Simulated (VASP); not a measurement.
Er4Cl:

```xyz
5
Lattice="7.6490 0.0000 0.0000 0.0000 7.6490 0.0000 0.0000 0.0000 3.2132" Properties=species:S:1:pos:R:3 pbc="T T T"
Er    6.0821    3.8245    0.0000
Er    1.5669    3.8245    0.0000
Er    3.8245    1.5669    0.0000
Er    3.8245    6.0821    0.0000
Cl    0.0000    0.0000    0.0000
```

The cell was generated, and may not be a known phase.

- Program: VASP 6.6.1
- Task: relaxation of cell and atoms
- Functional: PBE
- Potentials or basis: VASP PAW PBE potentials, release 64 (Er_3, Cl), 4f in core
- Cutoff: 500 eV
- k mesh: 2 × 2 × 6
- Occupations: gaussian, width 0.1 eV
- Spin: no spin polarisation

At the start: pressure -0.5 GPa; volume 37.60 Å³/atom.

Task: How do energy, volume and symmetry change on relaxing?

Result: Over 5 steps the energy falls by 2.4 meV/atom and the volume is 36.80 Å³/atom (-2.1 %); space group P4/mmm (No. 123, to 0.1 Å) before and after.

The path:
```tsv
step	energy change (eV)	largest force (eV/Å)	pressure (GPa)	volume (Å³)
1	0.0000	0.0551	-0.48	188.00
2	-0.0109	0.0477	-0.13	184.96
3	-0.0117	0.0468	0.01	183.96
4	-0.0117	0.0466	0.00	184.04
5	-0.0120	0.0268	0.00	184.00
```

Final structure:
```
CELL_PARAMETERS angstrom
7.62792 0.00000 0.00000
0.00000 7.62792 0.00000
0.00000 0.00000 3.16225
ATOMIC_POSITIONS crystal
Er 0.79438 0.50000 0.00000
Er 0.20562 0.50000 0.00000
Er 0.50000 0.20562 0.00000
Er 0.50000 0.79438 0.00000
Cl 0.00000 0.00000 0.00000
```

Caveat: the k points lie up to 0.41 Å⁻¹ apart in the final cell, too coarse for converged energies and pressures of a metal; the run has no spin polarisation.

The PBE cell relaxation behind this (5 atoms in its input) took 4.4 min of wall time on one MPI rank of Intel Xeon Platinum 8259CL (Skylake/Cascade Lake). Command: `mpirun -np 1 vasp_std > vasp.out`. The host was shared with other jobs.
